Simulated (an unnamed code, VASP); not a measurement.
Two plane-wave programs on LuSiN2

INCAR

```
PREC = Accurate
ENCUT = 520
EDIFF = 1E-6
ISMEAR = 0
SIGMA = 0.1
LREAL = False
LASPH = True
NELM = 80
ALGO = Normal
ISIF = 2
LWAVE = False
LCHARG = False
GGA = PE
NBANDS = 28
```

The input KPOINTS:

```
Automatic mesh
0
Gamma
  6 6 4
```

The input POSCAR:

```
LuSiN2
1.0
    3.4450162200      0.0000000000      0.0000000000
   -1.7225081100      2.9834715600      0.0000000000
    0.0000000000      0.0000000000      4.7779241700
Lu Si N
1 1 2
Direct
    0.0000000000      0.0000000000      0.5000000000
    0.0000000000      0.0000000000      0.0000000000
    0.6666666700      0.3333333300      0.2597459900
    0.3333333300      0.6666666700      0.7402540100
```

Input for the unnamed code:

```yaml
crystal:
  lattice:
    - [3.44501622, 0.0, 0.0]
    - [-1.72250811, 2.98347156, 0.0]
    - [0.0, 0.0, 4.77792417]
  atoms:
    - { symbol: Lu, position: [0.0, 0.0, 0.5] }
    - { symbol: Si, position: [0.0, 0.0, 0.0] }
    - { symbol: "N", position: [0.66666667, 0.33333333, 0.25974599] }
    - { symbol: "N", position: [0.33333333, 0.66666667, 0.74025401] }
basis:
  ecutwfc: 420
kpoints:
  mp_grid: { grid: [6, 6, 4] }
hamiltonian:
  xc: pbe
scf:
  occupations: { method: gaussian, width: 0.1 }
  lower_state_search: "off"
output:
  forces: true
  stress: true
  eigenvalues: true
```

Change from the starting cell: species swapped into the CoNiAs2 type (P-3m1, No. 164).

Alike in both runs: task single point; functional PBE; k mesh 6 × 6 × 4; occupations gaussian, width 0.1 eV; no spin polarisation.

|  | VASP | unnamed code |
| --- | --- | --- |
| version | VASP 6.6.1 | unnamed code |
| potentials or method | VASP PAW PBE potentials, release 64 (Lu, Si, N) | scalar-relativistic, plane waves, PAW |
| plane-wave cutoff (eV) | 520 | 420 |
| valence electrons in the cell | 39 | 39 |

VASP gave:

| Item | Value |
| --- | --- |
| gap on the k mesh at the Fermi level (eV) | none |
| pressure (GPa) | 5.3 |
| traceless stress, the component that is largest in VASP (GPa) | 48.32 |
| rms of the force components (eV/Å) | 0.908 |

**Question.** What did the unnamed code give for the same quantities?

**Answer.** gap on the k mesh at the Fermi level (eV): none; pressure (GPa): 4.5; traceless stress, the component that is largest in VASP (GPa): 48.11; rms of the force components (eV/Å): 0.883.

Atom by atom the forces differ by 0.025 eV/Å (rms over components). A gap of «none» marks a metal or a gap that the smearing closes. With one functional, cell and mesh, what is left measures potentials, basis and numerics.

Spin-orbit coupling is off throughout.

Run times:

- unnamed code: 1.3 s of wall time on 1 thread of an Intel Xeon 6975P-C (Granite Rapids), started by `dft run input.yaml --threads 1 --pin off --max-ram 2560MiB --backend cpu --events-out ev --progress --plain --runs-dir out`.

Each time is that of a single run on a shared host, so it is rough. A time includes anything else that the run computed. The unnamed code was a development build. These times show the scale of the cost.
